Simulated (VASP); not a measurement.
# TaMn2N3 (P6/mmm) in VASP: single point with PBE

Aim: the single point of TaMn2N3 with PBE.

Program: VASP 6.6.1. These are calculated values, not measurements. Logs are shortened: lines on timing, memory, paths and dates and some standing lists are left out, and cuts for length are marked.

## Step 1: The cell of the first run

It takes space group P6/mmm (No. 191, hexagonal). Conventional cell: a = 5.783 Å, b = 5.783 Å, c = 2.693 Å, α = 90.00°, β = 90.00°, γ = 120.00°. Ta (site symmetry 6/mmm) has 2 Ta at 2.69 Å and 6 N at 2.89 Å and 6 Mn at 3.34 Å within 3.6 Å. Mn (site symmetry -6m2) has 3 N at 1.67 Å within 2.2 Å. N (site symmetry mmm) has 2 Mn at 1.67 Å within 2.2 Å.

The cell was generated, and may not be a known phase.

## Step 2: Single point, PBE

The input, INCAR:

```
SYSTEM = TaMn2N3
PREC = Accurate
ENCUT = 700
EDIFF = 1E-6
ISMEAR = 0
SIGMA = 0.1
LREAL = .FALSE.
LASPH = .TRUE.
NELM = 120
ALGO = Normal
ISIF = 2
LWAVE = .FALSE.
LCHARG = .FALSE.
GGA = PE
NBANDS = 38
GGA_COMPAT = .FALSE.
```

The input, KPOINTS:

```
regular mesh
0
G
  6 6 14
  0 0 0
```

The input, POSCAR:

```
TaMn2N3
1.0
    5.7833582529      0.0000000000      0.0000000000
   -2.8916791265      5.0085351662      0.0000000000
    0.0000000000      0.0000000000      2.6931629255
Ta Mn N
1 2 3
Direct
    0.0000000000      0.0000000000      0.5000000000
    0.3333333333      0.6666666667      0.5000000000
    0.6666666667      0.3333333333      0.5000000000
    0.5000000000      0.0000000000      0.5000000000
    0.0000000000      0.5000000000      0.5000000000
    0.5000000000      0.5000000000      0.5000000000
```

Potentials or basis: VASP PAW PBE potentials, release 64 (Ta_sv_GW, Mn_sv, N).

The run is started by

```console
$ cat potpaw_PBE.64/Ta_sv_GW/POTCAR potpaw_PBE.64/Mn_sv/POTCAR potpaw_PBE.64/N/POTCAR > POTCAR
$ mpirun -np 1 vasp_std > vasp.out
```

OUTCAR:

```text
SYSTEM = TaMn2N3
   PREC = Accurate
   ENCUT = 700
   EDIFF = 1E-6
   ISMEAR = 0
   LREAL = .FALSE.
   LASPH = .TRUE.
   NELM = 120
   ISIF = 2
   GGA = PE

 ion  position               nearest neighbor table
   1  0.000  0.000  0.500-
   2  0.333  0.667  0.500-   5 1.67   4 1.67   6 1.67
   3  0.667  0.333  0.500-   5 1.67   4 1.67   6 1.67
   4  0.500  0.000  0.500-   2 1.67   3 1.67
   5  0.000  0.500  0.500-   2 1.67   3 1.67
   6  0.500  0.500  0.500-   2 1.67   3 1.67

  LATTYP: Found a hexagonal cell.
 ALAT       =     5.7833582529
 C/A-ratio  =     0.4656745800

  Lattice vectors:

 A1 = (   5.7833582529,   0.0000000000,   0.0000000000)
 A2 = (  -2.8916791265,   5.0085351662,   0.0000000000)
 A3 = (   0.0000000000,   0.0000000000,   2.6931629255)

Analysis of symmetry for initial positions (statically):
=====================================================================
 Subroutine PRICEL returns:
 Original cell was already a primitive cell.

 Routine SETGRP: Setting up the symmetry group for a
 hexagonal supercell.

 Subroutine GETGRP returns: Found 24 space group operations
 (whereof 24 operations were pure point group operations)
 out of a pool of 24 trial point group operations.

The static configuration has the point symmetry D_6h.

Analysis of symmetry for dynamics (positions and initial velocities):
=====================================================================
 Subroutine PRICEL returns:
 Original cell was already a primitive cell.

 Routine SETGRP: Setting up the symmetry group for a
 hexagonal supercell.

 Subroutine GETGRP returns: Found 24 space group operations
 (whereof 24 operations were pure point group operations)
 out of a pool of 24 trial point group operations.

The dynamic configuration has the point symmetry D_6h.

 Subroutine INISYM returns: Found 24 space group operations
 (whereof 24 operations are pure point group operations),
 and found     1 'primitive' translations

----------------------------------------------------------------------------------------

                                     Primitive cell

  volume of cell :      78.0106

  direct lattice vectors                    reciprocal lattice vectors
     5.783358253  0.000000000  0.000000000     0.172909918  0.099829588  0.000000000
    -2.891679127  5.008535166  0.000000000     0.000000000  0.199659175  0.000000000
     0.000000000  0.000000000  2.693162925     0.000000000  0.000000000  0.371310622

  length of vectors
     5.783358253  5.783358253  2.693162925     0.199659175  0.199659175  0.371310622

  position of ions in fractional coordinates (direct lattice)
     0.000000000  0.000000000  0.500000000
     0.333333333  0.666666667  0.500000000
     0.666666667  0.333333333  0.500000000
     0.500000000  0.000000000  0.500000000
     0.000000000  0.500000000  0.500000000
     0.500000000  0.500000000  0.500000000

  ion indices of the primitive-cell ions
   primitive index   ion index
                 1           1
                 2           2
                 3           3
                 4           4
                 5           5
                 6           6

----------------------------------------------------------------------------------------

 KPOINTS: regular mesh

Automatic generation of k-mesh.
 Grid dimensions read from file:
 generate k-points for:    6    6   14

 Generating k-lattice:

  Cartesian coordinates                     Fractional coordinates (reciprocal lattice)
     0.028818320  0.016638265  0.000000000     0.166666667  0.000000000  0.000000000
     0.000000000  0.033276529  0.000000000     0.000000000  0.166666667  0.000000000
     0.000000000  0.000000000  0.026522187     0.000000000  0.000000000  0.071428571

  Length of vectors
     0.033276529  0.033276529  0.026522187

  Shift w.r.t. Gamma in fractional coordinates (k-lattice)
     0.000000000  0.000000000  0.000000000

 Subroutine IBZKPT returns following result:
 ===========================================

 Found     56 irreducible k-points:

 Following reciprocal coordinates:
            Coordinates               Weight
  0.000000  0.000000  0.000000      1.000000
  0.166667  0.000000  0.000000      6.000000
  0.333333  0.000000  0.000000      6.000000
  0.500000  0.000000  0.000000      3.000000
  0.166667  0.166667  0.000000      6.000000
  0.333333  0.166667  0.000000     12.000000
[... 16 lines left out ...]
  0.166667  0.000000  0.214286     12.000000
  0.333333  0.000000  0.214286     12.000000
 [... further k-points ...]
   k-points           NKPTS =     56   k-points in BZ     NKDIM =     56   number of bands    NBANDS=     38
   number of dos      NEDOS =    301   number of ions     NIONS =      6
   total plane-waves  NPLWV =  60000
   dimension x,y,z NGX =    50 NGY =   50 NGZ =   24
   dimension x,y,z NGXF=   100 NGYF=  100 NGZF=   48
   ions per type =               1   2   3
   NGX,Y,Z   is equivalent  to a cutoff of  14.37, 14.37, 14.81 a.u.
   NGXF,Y,Z  is equivalent  to a cutoff of  28.75, 28.75, 29.63 a.u.
 SYSTEM =  TaMn2N3
   PREC   = accura    normal or accurate (medium, high low for compatibility)
   ISTART =      0    job   : 0-new  1-cont  2-samecut
   ICHARG =      2    charge: 1-file 2-atom 10-const
   ISPIN  =      1    spin polarized calculation?
   LNONCOLLINEAR =      F non collinear calculations
   LSORBIT =      F    spin-orbit coupling
   LASPH  =      T    aspherical Exc in radial PAW
   ENCUT  =  700.0 eV  51.45 Ry    7.17 a.u.  12.48 12.48  5.81*2*pi/ulx,y,z
   NELM   =    120;   NELMIN=  2; NELMDL= -5     # of ELM steps
   EDIFF  = 0.1E-05   stopping-criterion for ELM
   LREAL  =      F    real-space projection
   EDIFFG = 0.1E-04   stopping-criterion for IOM
   NSW    =      0    number of steps for IOM
   IBRION =     -1    ionic relax: 0-MD 1-quasi-New 2-CG
   NFREE  =      0    steps in history (QN), initial steepest desc. (CG)
   ISIF   =      2    stress and relaxation
   ISYM   =      2    0-nonsym 1-usesym 2-fastsym
   POTIM  = 0.5000    time-step for ionic-motion
   TEBEG  =    0.0;   TEEND  =   0.0 temperature during run
   PSTRESS=    0.0 pullay stress
   NELECT =      58.0000    total number of electrons
   NUPDOWN=      -1.0000    fix difference up-down
   EMIN   =  10.00;   EMAX   =-10.00  energy-range for DOS
   EFERMI =   0.00;   METHOD = LEGACY
   ISMEAR =     0;   SIGMA  =   0.10  broadening in eV -4-tet -1-fermi 0-gaus
   EFERMI_NEDOS =   21; number of points for ismear=-14 and -15
   IALGO  =     38    algorithm
   IMIX   =      4    mixing-type and parameters
     AMIX     =   0.40;   BMIX     =  1.00
     AMIX_MAG =   1.60;   BMIX_MAG =  1.00
  volume/ion in A,a.u.               =      13.00        87.74
  Fermi-wavevector in a.u.,A,eV,Ry     =   1.483086  2.802626 29.926615  2.199544
  Thomas-Fermi vector in A             =   2.596791
   LORBIT       =      0    0 simple, 1 ext, 2 COOP (PROOUT), +10 PAW based schemes
   GGA     = PE    functional components
   LHFCALC =     F    Hartree Fock is set to
   AEXX    =    0.0000 exact exchange contribution
   IVDW    =     0    specifies the selected vdW correction
   LEPSILON=     F    determine dielectric tensor
   LRPA    =     F    only Hartree local field effects (RPA)
 non-spin polarized calculation
 Gauss-broadening in eV      SIGMA  =   0.10
  energy-cutoff  :      700.00
  volume of cell :       78.01
 maximum number of plane-waves:      3312
 NGX is ok and might be reduce to    50
   NGX = 25   NGY = 25   NGZ = 11

 number of electron      58.0000013 magnetization

 Free energy of the ion-electron system (eV)
  ---------------------------------------------------
  ext. energy  EPLUGINS =         0.00000000
  ---------------------------------------------------
  free energy    TOTEN  =       -53.82880792 eV

  energy without entropy =      -53.81160345  energy(sigma->0) =      -53.82020569

 E-fermi :   7.6011     XC(G=0): -11.5061

 val. band max:        7.5994714532   @ k =   0.3333   0.1667   0.4286
 cond. band min:       7.6033334677   @ k =   0.1667   0.0000   0.2143
 fundamental gap:      0.0038620145
 Fermi energy:         7.6011162754

 k-point     1 :       0.0000    0.0000    0.0000
  band No.  band energies     occupation
      1     -72.2714      2.00000
      2     -72.2694      2.00000
      3     -61.5241      2.00000
      4     -41.4289      2.00000
      5     -41.4289      2.00000
      6     -41.4131      2.00000
[... 30 lines left out ...]
     37      11.0988      0.00000
     38      11.1006      0.00000

 k-point     2 :       0.1667    0.0000    0.0000
  band No.  band energies     occupation
      1     -72.2712      2.00000
      2     -72.2695      2.00000
      3     -61.5241      2.00000
      4     -41.4293      2.00000
      5     -41.4281      2.00000
      6     -41.4138      2.00000
[... 30 lines left out ...]
     37      11.1084      0.00000
     38      11.1269      0.00000

 k-point     3 :       0.3333    0.0000    0.0000
  band No.  band energies     occupation
      1     -72.2709      2.00000
      2     -72.2698      2.00000
      3     -61.5241      2.00000
      4     -41.4301      2.00000
      5     -41.4263      2.00000
      6     -41.4156      2.00000
[... 30 lines left out ...]
     37      11.1046      0.00000
     38      11.3030      0.00000

 k-point     4 :       0.5000    0.0000    0.0000
  band No.  band energies     occupation
      1     -72.2707      2.00000
      2     -72.2700      2.00000
      3     -61.5241      2.00000
      4     -41.4304      2.00000
      5     -41.4251      2.00000
      6     -41.4169      2.00000
[... 30 lines left out ...]
     37      10.6695      0.00000
     38      11.1583      0.00000
[... 703 lines left out ...]
      4     -41.4220      2.00000
      5     -41.4220      2.00000
      6     -41.4068      2.00000
[... 30 lines left out ...]
     37      10.0236      0.00000
     38      10.0236      0.00000

 k-point    23 :       0.1667    0.0000    0.2143
  band No.  band energies     occupation
      1     -72.2646      2.00000
      2     -72.2629      2.00000
      3     -61.4867      2.00000
      4     -41.4224      2.00000
      5     -41.4213      2.00000
      6     -41.4075      2.00000
[... 30 lines left out ...]
     37       9.8875      0.00000
     38      10.0210      0.00000

 k-point    24 :       0.3333    0.0000    0.2143
  band No.  band energies     occupation
      1     -72.2643      2.00000
      2     -72.2632      2.00000
      3     -61.4867      2.00000
      4     -41.4232      2.00000
      5     -41.4196      2.00000
      6     -41.4092      2.00000
[... 30 lines left out ...]
     37       9.5648      0.00000
     38      10.0230      0.00000

 [... further k-points ...]

------------------------ aborting loop because EDIFF is reached ----------------------------------------

  FORCE on cell =-STRESS in cart. coord.  units (eV):
  Direction    XX          YY          ZZ          XY          YZ          ZX
  --------------------------------------------------------------------------------------
  -------------------------------------------------------------------------------------
  Total       -0.1411279     -0.1411279     -0.2346751      0.0000000      0.0000000      0.0000000
  in kB       -2.8984777     -2.8984777     -4.8197469      0.0000000      0.0000000      0.0000000
  external PRESSURE =      -3.5389008 kB  Pullay stress =       0.0000000 kB

 VOLUME and BASIS-vectors are now :
 -----------------------------------------------------------------------------
  energy-cutoff  :      700.00
  volume of cell :       78.01
      direct lattice vectors                 reciprocal lattice vectors
     5.783358253  0.000000000  0.000000000     0.172909918  0.099829588  0.000000000
    -2.891679127  5.008535166  0.000000000     0.000000000  0.199659175  0.000000000
     0.000000000  0.000000000  2.693162925     0.000000000  0.000000000  0.371310622

 POSITION                                       TOTAL-FORCE (eV/Angst)
 -----------------------------------------------------------------------------------
      0.00000      0.00000      1.34658        -0.000000     -0.000000      0.000000
     -0.00000      3.33902      1.34658         0.000000     -0.000000      0.000000
      2.89168      1.66951      1.34658        -0.000000      0.000000     -0.000000
      2.89168      0.00000      1.34658        -0.000000     -0.000000      0.000000
     -1.44584      2.50427      1.34658        -0.000000     -0.000000      0.000000
      1.44584      2.50427      1.34658        -0.000000     -0.000000      0.000000
 -----------------------------------------------------------------------------------
    total drift:                                0.000000     -0.000000      0.000000

  FREE ENERGIE OF THE ION-ELECTRON SYSTEM (eV)
  ---------------------------------------------------
  free  energy   TOTEN  =       -53.8288079219 eV

  energy  without entropy=      -53.8116034494  energy(sigma->0) =      -53.82020569
```

Wall time 2.8 min (1 thread of Intel Xeon 6975P-C (Granite Rapids), shared host); peak memory 0.4 GiB.

What came out:

- Free energy: -53.8288 eV
- Pressure: -0.4 GPa
- Band gap on the k mesh: zero (bands 29 and 30 overlap by 2.10 eV)

Levels at points of the mesh, in eV from the Fermi level:
| k point | band 25 | band 26 | band 27 | band 28 | band 29 | band 30 | band 31 | band 32 | band 33 | band 34 |
| --- | --- | --- | --- | --- | --- | --- | --- | --- | --- | --- |
| (0.00, 0.00, 0.00) | -2.26 | -2.24 | -1.94 | -1.94 | -0.79 | -0.36 | -0.36 | -0.28 | 1.14 | 1.14 |
| (0.50, 0.00, 0.00) | -2.52 | -2.40 | -2.01 | -0.33 | 0.16 | 0.42 | 1.20 | 1.58 | 1.66 | 1.70 |
| (0.00, 0.00, 0.50) | -2.45 | -1.67 | -1.11 | -1.11 | -1.06 | -1.06 | 1.18 | 1.62 | 1.78 | 1.78 |
| (0.50, 0.00, 0.50) | -1.68 | -1.62 | -1.58 | -0.51 | 0.02 | 0.63 | 0.99 | 1.74 | 1.95 | 2.02 |

Caveat: spin-orbit coupling is left out, which moves the levels of the heavy elements; the run has no spin polarisation. With open d or f shells a metallic result of PBE can be an artefact of self-interaction; +U or a hybrid may open a gap.
